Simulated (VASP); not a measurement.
The system is HfB.

```
CELL_PARAMETERS angstrom
0.00000 2.31000 2.31000
2.31000 0.00000 2.31000
2.31000 2.31000 0.00000
ATOMIC_POSITIONS crystal
Hf 0.50000 0.50000 0.50000
B 0.00000 0.00000 0.00000
```

Base run:

```yaml
Program: VASP 6.6.1
Functional: LDA
Potentials_or_basis: VASP PAW LDA potentials, release 64 (Hf_pv, B)
Cutoff: 500 eV
k_mesh: 12 × 12 × 12
Occupations: fermi-dirac, width 0.03 eV
Spin: no spin polarisation
```

Its results: band gap on the k mesh zero (an odd number of electrons rules out a gap without spin polarisation); pressure 20.0 GPa.

Problem. The run is repeated on the same cell with these changes: functional from LDA to PBE; potentials or basis from VASP PAW LDA potentials, release 64 (Hf_pv, B) to VASP PAW PBE potentials, release 64 (Hf_pv, B). What comes out?

Solution. Band gap on the k mesh zero (an odd number of electrons rules out a gap without spin polarisation); pressure 30.7 GPa.

Caveats: the cell stands under pressure; spin-orbit coupling is left out, which moves the levels of the heavy elements; an odd number of electrons without spin polarisation forces a metal; a magnetic or distorted state may lie lower.

Wall time of the runs with 2 atoms in the input: PBE single point, 12 s; LDA single point, 23 s. They ran on one MPI rank of Intel Xeon 8481C. Launch command: `mpirun -np 1 vasp_std > vasp.out`. The times give a sense of scale, and aren't a controlled comparison. The hosts were shared, so the times are rough.
